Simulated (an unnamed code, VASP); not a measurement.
# Two plane-wave programs on Sn2TeSe

```
Se Te Sn
1.0
     2.19119    1.26508    7.12420
    -2.19119    1.26508    7.12420
     0.00000   -2.53016    7.12420
Se Te Sn
1 1 2
Cartesian
  2.1912 1.2651 7.1242
  0.0000 0.0000 10.6863
  0.0000 0.0000 5.4613
  0.0000 0.0000 15.9113
```

Alike in both runs: task single point; functional r2SCAN; k mesh 8 × 8 × 8; occupations fermi-dirac, width 0.02 eV; no spin polarisation.

|  | VASP | unnamed code |
| --- | --- | --- |
| version | VASP 6.6.1 | unnamed code |
| potentials or method | VASP PAW PBE potentials, release 64 (Se, Te, Sn_d) | plane waves, PAW |
| plane-wave cutoff (eV) | 520 | 500 |
| valence electrons in the cell | 40 | 60 |

```tsv
	VASP	unnamed code	unnamed code less VASP
pressure (GPa)	0.1	0.1	0.00
```

VASP's potentials were made for PBE, not for r2SCAN. The functional is the same, so the differences come from potentials, cutoffs and numerics. VASP's potentials hold 40 valence electrons a cell and the unnamed code's 60, so a difference there can come from the potentials and not from the codes.

Neither program's run includes spin-orbit coupling.

How long it took:

- unnamed code: 12 s of wall time on 2 threads of an Intel Xeon Platinum 8488C (Sapphire Rapids), started by `dft run input.yaml --threads 2 --pin off --max-ram 2764MiB --backend cpu --events-out ev --progress --plain --runs-dir out`.

Each time is that of a single run on a host shared with other jobs, which can slow it. A run may also have computed things that aren't shown. The unnamed code was a development build.
